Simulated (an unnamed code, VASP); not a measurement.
**MoPd: VASP beside the unnamed code**

```
Mo Pd
1.0
     2.78924    0.00000    0.00000
    -1.39462    2.41554    0.00000
     0.00000    0.00000    4.55875
Mo Pd
1 1
Cartesian
  1.3907 0.7946 2.3920
  0.0317 1.5771 0.0077
```

Alike in both runs: task single point; functional LDA; k mesh 8 × 8 × 4; occupations fermi-dirac, width 0.15 eV; no spin polarisation.

|  | VASP | unnamed code |
| --- | --- | --- |
| version | VASP 6.6.1 | unnamed code |
| potentials or method | VASP PAW LDA potentials, release 64 (Mo_sv, Pd), cutoff 520 eV | plane waves, PAW |
| valence electrons in the cell | 24 | 32 |

The unnamed code gave:

- pressure (GPa): -12.5
- traceless stress, the component that is largest in VASP (GPa): 2.92
- rms of the force components (eV/Å): 0.421

**Question.** Which values does VASP return?

**Answer.** Pressure (GPa): -11.9; traceless stress, the component that is largest in VASP (GPa): 3.01; rms of the force components (eV/Å): 0.429.

LDA's correlation is that of Perdew and Zunger in VASP and of Perdew and Wang (1992) in the unnamed code. Atom by atom the forces differ by 0.008 eV/Å (rms over components). VASP's potentials hold 24 valence electrons a cell and the unnamed code's 32, so a difference there can come from the potentials and not from the codes. The unnamed code's warnings: stress scf threshold loose.
